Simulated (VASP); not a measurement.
Input of a VASP 6.6.1 run:

Contents of INCAR:

```
SYSTEM = BaO
ALGO = Normal ; EDIFF = 1E-6
ENCUT = 600 ; GGA = PS
GGA_COMPAT = .FALSE. ; ISIF = 2
ISMEAR = -1 ; LASPH = .TRUE.
LCHARG = .FALSE. ; LREAL = .FALSE.
LWAVE = .FALSE. ; NBANDS = 15
NELM = 120 ; PREC = Accurate
SIGMA = 0.01
```

File KPOINTS:

```
k-points
0
G
  7 7 7
  0 0 0
```

POSCAR

```
BaO
1.0
    0.0000000000      2.7500000000      2.7500000000
    2.7500000000      0.0000000000      2.7500000000
    2.7500000000      2.7500000000      0.0000000000
Ba O
1 1
Direct
    0.0000000000      0.0000000000      0.0000000000
    0.5000000000      0.5000000000      0.5000000000
```

Potentials or basis: VASP PAW PBE potentials, release 64 (Ba_sv, O).

The run is started by

```bash
$ cat potpaw_PBE.64/Ba_sv/POTCAR potpaw_PBE.64/O/POTCAR > POTCAR
$ mpirun -np 1 vasp_std > vasp.out
```

(1) Predict the pressure.

(2) What does it give for the band gap on the k mesh?

## Answers

(1) 1.4 GPa.

(2) 1.93 eV (least direct gap 2.10 eV).

Caveat: the PAW data sets were made with another functional, which shifts forces and pressure a little; spin-orbit coupling is left out, which moves the levels of the heavy elements; an odd mesh through Γ misses points on the zone boundary, where band edges can lie.

Cost: the PBEsol single point behind this (2 atoms in its input) took 25 s of wall time on one MPI rank of Intel Xeon 8259CL. The host was shared, so the time is rough.
